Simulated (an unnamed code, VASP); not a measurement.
W2N in VASP and in the unnamed code

```xyz
9
Lattice="2.8029 0.0000 0.0000 -1.4014 2.4274 0.0000 0.0000 0.0000 17.4316" Properties=species:S:1:pos:R:3 pbc="T T T"
W     0.0000    0.0000    1.3222
W     0.0000    0.0000   16.1093
W     0.0000    1.6182    4.5799
W     1.4014    0.8091   12.8517
W     0.0000    1.6182    7.2758
W     1.4014    0.8091   10.1558
N     0.0000    0.0000    8.7158
N     0.0000    1.6182    2.6244
N     1.4014    0.8091   14.8071
```

Alike in both runs: functional PBEsol; k mesh 12 × 12 × 1; occupations gaussian, width 0.1 eV; no spin polarisation.

The unnamed code relaxed the structure, and its values are those at the end. VASP's run is a single point on that final structure, the one shown.

|  | VASP | unnamed code |
| --- | --- | --- |
| version | VASP 6.6.1 | unnamed code |
| potentials or method | VASP PAW PBE potentials, release 64 (W_sv, N_h) | scalar-relativistic, plane waves, PAW |
| plane-wave cutoff (eV) | 1330 | 420 |
| valence electrons in the cell | 99 | 99 |

The unnamed code gave:

```
gap on the k mesh at the Fermi level (eV) : none
pressure (GPa)                            : 0.0
rms of the force components (eV/Å)        : 0.005
```

**Question.** Which values does VASP return?

**Answer.** gap on the k mesh at the Fermi level (eV): none; pressure (GPa): 1.2; rms of the force components (eV/Å): 0.034.

VASP's potentials were made for PBE, not for PBEsol. A gap of «none» marks a metal or a gap that the smearing closes.

The k mesh is coarse, so the values compare programs but aren't converged. Neither program's run includes spin-orbit coupling.

Time and hardware:

- unnamed code: 24 s of wall time on 2 threads of an Intel Xeon Platinum 8375C (Ice Lake), started by `dft run input.yaml --threads 2 --pin off --max-ram 5120MiB --backend cpu --events-out ev --progress --plain --runs-dir out`.

Each time is that of a single run on a shared host, so it is rough. The unnamed code's time covers its whole relaxation, of 5 steps. The unnamed code was a development build. These times show the scale of the cost.
